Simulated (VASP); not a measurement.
Write the native input for VASP 6.6.1 that does the following.

```
Task                   : single point
Functional             : PBE
Potentials or basis    : VASP PAW PBE potentials, release 64 (Si, Pd, Ir)
Cutoff                 : 500 eV
k mesh                 : 4 × 4 × 4
Occupations            : gaussian, width 0.2 eV
Spin                   : no spin polarisation
Dipole correction      : no
Further INCAR settings : ALGO = Normal; EDIFF = 1e-06; NBANDS = 26
```

The structure of Si4IrPd lies in POSCAR:

```
Si4IrPd
1.0
    4.8327800260     -0.0000000027      0.0000000000
   -2.4163900107      4.1853102748      0.0000000000
    0.0000000000      0.0000000000      4.5601094905
Si Pd Ir
4 1 1
Direct
    0.3333333333      0.6666666667      0.0000000000
    0.1671742628      0.3343485256      0.5000000000
    0.6656514744      0.8328257372      0.5000000000
    0.1671742628      0.8328257372      0.5000000000
    0.0000000000      0.0000000000      0.0000000000
    0.6666666667      0.3333333333      0.0000000000
```

The cell was generated, and may not be a known phase.

The input as run:

INCAR

```
SYSTEM = Si4IrPd
PREC     = Accurate       ! precision mode
ENCUT    = 500            ! plane-wave cutoff, eV
EDIFF    = 1E-6           ! SCF threshold, eV
ISMEAR   = 0              ! smearing method
SIGMA    = 0.2            ! smearing width, eV
LREAL    = .FALSE.        ! projectors in reciprocal space
LASPH    = .TRUE.         ! aspherical terms in the spheres
NELM     = 120            ! most SCF steps
ALGO     = Normal         ! electronic algorithm
ISIF     = 2              ! what is computed and relaxed
LWAVE    = .FALSE.        ! write WAVECAR
LCHARG   = .TRUE.         ! write CHGCAR
GGA      = PE             ! functional
LELF     = .TRUE.         ! ELF
LVHAR    = .TRUE.       
NBANDS   = 26             ! bands
GGA_COMPAT= .FALSE.
```

KPOINTS

```
Automatic mesh
0
G
  4 4 4
  0 0 0
```

Potentials or basis: VASP PAW PBE potentials, release 64 (Si, Pd, Ir).

Command:

```console
$ cat potpaw_PBE.64/Si/POTCAR potpaw_PBE.64/Pd/POTCAR potpaw_PBE.64/Ir/POTCAR > POTCAR
$ mpirun -np 1 vasp_std > vasp.out
```

Results of the run:

```
Pressure               : 0.2 GPa
Largest force          : 0.011 eV/Å
Band gap on the k mesh : zero (an odd number of electrons rules out a gap without spin polarisation)
```

Caveat: the k points lie up to 0.38 Å⁻¹ apart, too coarse for converged energies and pressures of a metal; spin-orbit coupling is left out, which moves the levels of the heavy elements; an odd number of electrons without spin polarisation forces a metal; a magnetic or distorted state may lie lower.

Run time: 28 s on 1 thread of Intel(R) Xeon(R) Processor (Emerald Rapids), on a shared host, peak memory 0.21 GiB.
